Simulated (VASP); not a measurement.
# Fe (P6_3/mmc) in VASP: a series of runs

The runs below take Fe through single point, with PBE.

Everything below comes from runs of VASP 6.6.1. Logs are shortened: lines on timing, memory, paths and dates and some standing lists are left out, and cuts for length are marked.

## 1. The cell of the first run

Symmetry: P6_3/mmc, No. 194, hexagonal system. Conventional cell: a = 2.359 Å, b = 2.359 Å, c = 3.730 Å, α = 90.00°, β = 90.00°, γ = 120.00°. Fe (site symmetry -6m2) has 12 Fe at 2.31 to 2.36 Å within 3.1 Å.

This isn't the form of Fe at room conditions, which is bcc.

## 2. Single point, PBE (8.99 Å³/atom)

INCAR

```
SYSTEM = Fe
ALGO = Normal
EDIFF = 1E-6
ENCUT = 690
GGA = PE
GGA_COMPAT = .False.
ISIF = 2
ISMEAR = -1
LASPH = .True.
LCHARG = .True.
LELF = .True.
LREAL = .False.
LVHAR = .True.
LWAVE = .False.
NBANDS = 23
NELM = 120
PREC = Accurate
SIGMA = 0.1
```

KPOINTS

```
k-points
0
Gamma
  24 24 13
  0 0 0
```

POSCAR

```
Fe
1.0
    2.3588643793      0.0000000000      0.0000000000
   -1.1794321897      2.0428364765      0.0000000000
    0.0000000000      0.0000000000      3.7301930173
Fe
2
Direct
    0.3333333333      0.6666666667      0.2500000000
    0.6666666667      0.3333333333      0.7500000000
```

Potentials or basis: VASP PAW PBE potentials, release 64 (Fe_sv).

The run is started by

```
> cat potpaw_PBE.64/Fe_sv/POTCAR > POTCAR
> mpirun -np 1 vasp_std > vasp.out
```

OUTCAR:

```text
SYSTEM = Fe
   EDIFF = 1E-6
   ENCUT = 690
   GGA = PE
   ISIF = 2
   ISMEAR = -1
   LASPH = .True.
   LREAL = .False.
   NELM = 120
   PREC = Accurate

 ion  position               nearest neighbor table
   1  0.333  0.667  0.250-   2 2.31   2 2.31   2 2.31   2 2.31   2 2.31   2 2.31
   2  0.667  0.333  0.750-   1 2.31   1 2.31   1 2.31   1 2.31   1 2.31   1 2.31

  LATTYP: Found a hexagonal cell.
 ALAT       =     2.3588643793
 C/A-ratio  =     1.5813512002

  Lattice vectors:

 A1 = (   2.3588643793,   0.0000000000,   0.0000000000)
 A2 = (  -1.1794321897,   2.0428364765,   0.0000000000)
 A3 = (   0.0000000000,   0.0000000000,   3.7301930173)

Analysis of symmetry for initial positions (statically):
=====================================================================
 Subroutine PRICEL returns:
 Original cell was already a primitive cell.

 Routine SETGRP: Setting up the symmetry group for a
 hexagonal supercell.

 Subroutine GETGRP returns: Found 24 space group operations
 (whereof 12 operations were pure point group operations)
 out of a pool of 24 trial point group operations.

The static configuration has the point symmetry D_3d.
 The point group associated with its full space group is D_6h.

Analysis of symmetry for dynamics (positions and initial velocities):
=====================================================================
 Subroutine PRICEL returns:
 Original cell was already a primitive cell.

 Routine SETGRP: Setting up the symmetry group for a
 hexagonal supercell.

 Subroutine GETGRP returns: Found 24 space group operations
 (whereof 12 operations were pure point group operations)
 out of a pool of 24 trial point group operations.

The dynamic configuration has the point symmetry D_3d.
 The point group associated with its full space group is D_6h.

 Subroutine INISYM returns: Found 24 space group operations
 (whereof 12 operations are pure point group operations),
 and found     1 'primitive' translations

----------------------------------------------------------------------------------------

                                     Primitive cell

  volume of cell :      17.9750

  direct lattice vectors                    reciprocal lattice vectors
     2.358864379  0.000000000  0.000000000     0.423932808  0.244757721  0.000000000
    -1.179432190  2.042836477  0.000000000     0.000000000  0.489515442  0.000000000
     0.000000000  0.000000000  3.730193017     0.000000000  0.000000000  0.268082642

  length of vectors
     2.358864379  2.358864379  3.730193017     0.489515442  0.489515442  0.268082642

  position of ions in fractional coordinates (direct lattice)
     0.333333333  0.666666667  0.250000000
     0.666666667  0.333333333  0.750000000

  ion indices of the primitive-cell ions
   primitive index   ion index
                 1           1
                 2           2

----------------------------------------------------------------------------------------

 KPOINTS: k-points

Automatic generation of k-mesh.
 Grid dimensions read from file:
 generate k-points for:   24   24   13

 Generating k-lattice:

  Cartesian coordinates                     Fractional coordinates (reciprocal lattice)
     0.017663867  0.010198238  0.000000000     0.041666667 -0.000000000  0.000000000
     0.000000000  0.020396477  0.000000000     0.000000000  0.041666667  0.000000000
     0.000000000  0.000000000  0.020621742     0.000000000  0.000000000  0.076923077

  Length of vectors
     0.020396477  0.020396477  0.020621742

  Shift w.r.t. Gamma in fractional coordinates (k-lattice)
     0.000000000  0.000000000  0.000000000

 Subroutine IBZKPT returns following result:
 ===========================================

 Found    427 irreducible k-points:

 Following reciprocal coordinates:
            Coordinates               Weight
  0.000000  0.000000  0.000000      1.000000
  0.041667 -0.000000  0.000000      6.000000
  0.083333 -0.000000  0.000000      6.000000
  0.125000 -0.000000  0.000000      6.000000
  0.166667 -0.000000  0.000000      6.000000
  0.208333 -0.000000  0.000000      6.000000
[... 16 lines left out ...]
  0.416667  0.041667  0.000000     12.000000
  0.458333  0.041667  0.000000     12.000000
 [... further k-points ...]
   k-points           NKPTS =    427   k-points in BZ     NKDIM =    427   number of bands    NBANDS=     23
   number of dos      NEDOS =    301   number of ions     NIONS =      2
   total plane-waves  NPLWV =  12800
   dimension x,y,z NGX =    20 NGY =   20 NGZ =   32
   dimension x,y,z NGXF=    40 NGYF=   40 NGZF=   64
   ions per type =               2
   NGX,Y,Z   is equivalent  to a cutoff of  14.10, 14.10, 14.26 a.u.
   NGXF,Y,Z  is equivalent  to a cutoff of  28.19, 28.19, 28.52 a.u.
 SYSTEM =  Fe
   PREC   = accura    normal or accurate (medium, high low for compatibility)
   ISTART =      0    job   : 0-new  1-cont  2-samecut
   ICHARG =      2    charge: 1-file 2-atom 10-const
   ISPIN  =      1    spin polarized calculation?
   LNONCOLLINEAR =      F non collinear calculations
   LSORBIT =      F    spin-orbit coupling
   LASPH  =      T    aspherical Exc in radial PAW
   ENCUT  =  690.0 eV  50.71 Ry    7.12 a.u.   5.05  5.05  7.99*2*pi/ulx,y,z
   NELM   =    120;   NELMIN=  2; NELMDL= -5     # of ELM steps
   EDIFF  = 0.1E-05   stopping-criterion for ELM
   LREAL  =      F    real-space projection
   EDIFFG = 0.1E-04   stopping-criterion for IOM
   NSW    =      0    number of steps for IOM
   IBRION =     -1    ionic relax: 0-MD 1-quasi-New 2-CG
   NFREE  =      0    steps in history (QN), initial steepest desc. (CG)
   ISIF   =      2    stress and relaxation
   ISYM   =      2    0-nonsym 1-usesym 2-fastsym
   POTIM  = 0.5000    time-step for ionic-motion
   TEBEG  =    0.0;   TEEND  =   0.0 temperature during run
   PSTRESS=    0.0 pullay stress
   NELECT =      32.0000    total number of electrons
   NUPDOWN=      -1.0000    fix difference up-down
   EMIN   =  10.00;   EMAX   =-10.00  energy-range for DOS
   EFERMI =   0.00;   METHOD = LEGACY
   ISMEAR =    -1;   SIGMA  =   0.10  broadening in eV -4-tet -1-fermi 0-gaus
   EFERMI_NEDOS =   21; number of points for ismear=-14 and -15
   IALGO  =     38    algorithm
   IMIX   =      4    mixing-type and parameters
     AMIX     =   0.40;   BMIX     =  1.00
     AMIX_MAG =   1.60;   BMIX_MAG =  1.00
  volume/ion in A,a.u.               =       8.99        60.65
  Fermi-wavevector in a.u.,A,eV,Ry     =   1.984124  3.749451 53.562722  3.936749
  Thomas-Fermi vector in A             =   3.003574
   LORBIT       =      0    0 simple, 1 ext, 2 COOP (PROOUT), +10 PAW based schemes
   GGA     = PE    functional components
   LHFCALC =     F    Hartree Fock is set to
   AEXX    =    0.0000 exact exchange contribution
   IVDW    =     0    specifies the selected vdW correction
   LEPSILON=     F    determine dielectric tensor
   LRPA    =     F    only Hartree local field effects (RPA)
 non-spin polarized calculation
  energy-cutoff  :      690.00
  volume of cell :       17.97
 maximum number of plane-waves:       759
   NGX = 11   NGY = 11   NGZ = 15

 number of electron      32.0000009 magnetization

 Free energy of the ion-electron system (eV)
  ---------------------------------------------------
  ext. energy  EPLUGINS =         0.00000000
  ---------------------------------------------------
  free energy    TOTEN  =       -16.28904152 eV

  energy without entropy =      -16.21890886  energy(sigma->0) =      -16.25397519

 E-fermi :  16.3427     XC(G=0): -15.2704

 val. band max:       16.3424438991   @ k =   0.0833   0.0833   0.3846
 cond. band min:      16.3444672972   @ k =   0.2083   0.1250   0.0769
 fundamental gap:      0.0020233981
 Fermi energy:        16.3426732422

 k-point     1 :       0.0000    0.0000    0.0000
  band No.  band energies     occupation
      1     -71.1431      2.00000
      2     -70.9188      2.00000
      3     -37.6234      2.00000
      4     -36.8018      2.00000
      5     -36.8018      2.00000
      6     -36.6593      2.00000
[... 15 lines left out ...]
     22      38.6325      0.00000
     23      42.6184      0.00000

 k-point     2 :       0.0417   -0.0000    0.0000
  band No.  band energies     occupation
      1     -71.1403      2.00000
      2     -70.9177      2.00000
      3     -37.6180      2.00000
      4     -36.8126      2.00000
      5     -36.8055      2.00000
      6     -36.6709      2.00000
[... 15 lines left out ...]
     22      38.4942      0.00000
     23      42.1185      0.00000

 k-point     3 :       0.0833   -0.0000    0.0000
  band No.  band energies     occupation
      1     -71.1320      2.00000
      2     -70.9145      2.00000
      3     -37.6023      2.00000
      4     -36.8444      2.00000
      5     -36.8162      2.00000
      6     -36.7038      2.00000
[... 15 lines left out ...]
     22      37.9565      0.00000
     23      41.0437      0.00000

 k-point     4 :       0.1250   -0.0000    0.0000
  band No.  band energies     occupation
      1     -71.1187      2.00000
      2     -70.9095      2.00000
      3     -37.5766      2.00000
      4     -36.8950      2.00000
      5     -36.8327      2.00000
      6     -36.7557      2.00000
[... 15 lines left out ...]
     22      36.8126      0.00000
     23      40.2810      0.00000

 k-point     5 :       0.1667   -0.0000    0.0000
  band No.  band energies     occupation
      1     -71.1010      2.00000
      2     -70.9033      2.00000
      3     -37.5420      2.00000
      4     -36.9617      2.00000
      5     -36.8541      2.00000
      6     -36.8226      2.00000
[... 434 lines left out ...]
 k-point    22 :       0.3750    0.0417    0.0000
  band No.  band energies     occupation
      1     -70.9759      2.00000
      2     -70.8770      2.00000
      3     -37.3802      2.00000
      4     -37.2647      2.00000
      5     -37.2191      2.00000
      6     -36.9842      2.00000
[... 15 lines left out ...]
     22      28.9848      0.00000
     23      33.4938      0.00000

 k-point    23 :       0.4167    0.0417    0.0000
  band No.  band energies     occupation
      1     -70.9603      2.00000
      2     -70.8775      2.00000
      3     -37.4227      2.00000
      4     -37.2560      2.00000
      5     -37.2232      2.00000
      6     -36.9974      2.00000
[... 15 lines left out ...]
     22      29.2856      0.00000
     23      32.8572      0.00000

 k-point    24 :       0.4583    0.0417    0.0000
  band No.  band energies     occupation
      1     -70.9515      2.00000
      2     -70.8785      2.00000
      3     -37.4446      2.00000
      4     -37.2749      2.00000
      5     -37.1987      2.00000
      6     -37.0040      2.00000
[... 15 lines left out ...]
     22      29.5717      0.00000
     23      32.0565      0.00000

 [... further k-points ...]

------------------------ aborting loop because EDIFF is reached ----------------------------------------

  FORCE on cell =-STRESS in cart. coord.  units (eV):
  Direction    XX          YY          ZZ          XY          YZ          ZX
  --------------------------------------------------------------------------------------
  -------------------------------------------------------------------------------------
  Total        5.2194025      5.2194025      5.4447373     -0.0000000      0.0000000      0.0000000
  in kB      465.2254764    465.2254764    485.3104411     -0.0000000      0.0000000      0.0000000
  external PRESSURE =     471.9204647 kB  Pullay stress =       0.0000000 kB

 VOLUME and BASIS-vectors are now :
 -----------------------------------------------------------------------------
  energy-cutoff  :      690.00
  volume of cell :       17.97
      direct lattice vectors                 reciprocal lattice vectors
     2.358864379  0.000000000  0.000000000     0.423932808  0.244757721  0.000000000
    -1.179432190  2.042836477  0.000000000     0.000000000  0.489515442  0.000000000
     0.000000000  0.000000000  3.730193017     0.000000000  0.000000000  0.268082642

 POSITION                                       TOTAL-FORCE (eV/Angst)
 -----------------------------------------------------------------------------------
     -0.00000      1.36189      0.93255         0.000000     -0.000000      0.000000
      1.17943      0.68095      2.79764        -0.000000      0.000000      0.000000
 -----------------------------------------------------------------------------------
    total drift:                                0.000000     -0.000000      0.000000

  FREE ENERGIE OF THE ION-ELECTRON SYSTEM (eV)
  ---------------------------------------------------
  free  energy   TOTEN  =       -16.2890415155 eV

  energy  without entropy=      -16.2189088586  energy(sigma->0) =      -16.25397519
```

It took 2.3 min on 1 thread of Intel Xeon Platinum 8375C at 2.90GHz (Ice Lake), shared host; peak memory 0.3 GiB.

What came out:

- Free energy: -16.2890 eV
- Pressure: 47.2 GPa
- Band gap on the k mesh: zero (bands 16 and 17 overlap by 2.28 eV)

Levels at points of the mesh, in eV from the Fermi level:
```
           k point  band 12  band 13  band 14  band 15  band 16  band 17  band 18  band 19  band 20  band 21
(0.00, 0.00, 0.00)    -2.00    -1.83    -1.43    -1.43    -1.01    -1.01     0.51     0.87     0.87    10.13
(0.50, 0.00, 0.00)    -2.37    -2.36    -1.82    -1.27     1.01     1.28     1.32     3.14     5.59    12.44
```

Caveat: the cell stands under pressure; the run has no spin polarisation. Spin polarisation is off, so any magnetic state and its effect on volume and gap are missing.

## 3. Single point, PBE, non-collinear spin, typed start, spin-orbit coupling

This run uses another cell than the first one, of 10.20 Å³/atom.

INCAR

```
PREC = Accurate
ENCUT = 600
EDIFF = 1E-6
ISMEAR = -1
SIGMA = 0.05
LREAL = F
LASPH = T
NELM = 200
ALGO = Normal
ISIF = 2
LWAVE = F
LCHARG = F
MAGMOM = 0 0 2.5 0 0 -2.5
LORBIT = 11
LSORBIT = T
GGA_COMPAT = F
LORBMOM = T
LMAXMIX = 4
GGA = PE
NBANDS = 28
```

KPOINTS

```
regular mesh
0
Gamma
  15 15 8
```

POSCAR

```
Fe
1.0
    2.4615160209      0.0000000000      0.0000000000
   -1.2307580105      2.1317354059      0.0000000000
    0.0000000000      0.0000000000      3.8881220668
Fe
2
Direct
    0.3333333333      0.6666666667      0.2500000000
    0.6666666667      0.3333333333      0.7500000000
```

Potentials or basis: VASP PAW PBE potentials, release 64 (Fe).

The run is started by

```
> cat potpaw_PBE.64/Fe/POTCAR > POTCAR
> mpirun -np 1 vasp_ncl > vasp.out
```

Run time: 11 min. Hardware: 1 thread of AMD EPYC 9755, shared host; peak memory 0.32 GiB.

The run converged. Its results:

```
Free energy                                           : -16.3311 eV
Pressure                                              : -0.7 GPa
Net moment                                            : 0.00 μB per cell
Valence electrons inside the program's atomic spheres : Fe 7.51
```

Stress tensor (GPa, compression positive):
```
-0.87  0.00  0.00
 0.00 -0.87  0.00
 0.00  0.00 -0.35
```

Moments on the atoms (μB; x, y, z):
```
Fe   0.00  0.00  0.03
Fe   0.00  0.00 -0.03
```
